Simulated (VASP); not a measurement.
LaTi:

```xyz
2
Lattice="3.9214 0.0000 0.0000 0.0000 3.9214 0.0000 0.0000 0.0000 3.9214" Properties=species:S:1:pos:R:3 pbc="T T T"
Ti    1.9607    1.9607    1.9607
La    0.0000    0.0000    0.0000
```

```yaml
Program: VASP 6.6.1
Task: relaxation of cell and atoms
Functional: LDA
Potentials_or_basis: VASP PAW LDA potentials, release 64 (Ti_sv, La)
Cutoff: 500 eV
k_mesh: 5 × 5 × 5
Occupations: fermi-dirac, width 0.1 eV
Spin: no spin polarisation
Hubbard_terms: La f U = 6.0 eV
```

At the start: pressure -8.8 GPa; volume 30.15 Å³/atom.

Q: Where does the relaxation end?

A: Over 3 steps the energy falls by 197.3 meV/atom and the volume is 24.12 Å³/atom (-20.0 %); space group Pm-3m (No. 221, to 0.1 Å) before and after.

The path:
```csv
step,energy change (eV),largest force (eV/Å),pressure (GPa),volume (Å³)
1,0.0000,0.0000,-8.84,60.30
2,-0.3872,0.0000,1.80,46.92
3,-0.3947,0.0000,0.06,48.23
```

Final structure:
```yaml
crystal:
  lattice:
    - [3.64014, 0.00000, 0.00000]
    - [0.00000, 3.64014, 0.00000]
    - [0.00000, 0.00000, 3.64014]
  atoms:
    - { symbol: Ti, position: [0.50000, 0.50000, 0.50000] }
    - { symbol: La, position: [0.00000, 0.00000, 0.00000] }
```

Caveat: the volume moved by over 15 % at a fixed basis, so the end points are rough; U without spin polarisation on a metal has little footing; the U is typed as a test and isn't derived for this compound.

The LDA+U cell relaxation behind this (2 atoms in its input) took 33 s (wall time) on one MPI rank of Intel Xeon 8481C. Launch command: `mpirun -np 1 vasp_std > vasp.out`. The host was shared with other jobs, which can slow a run.
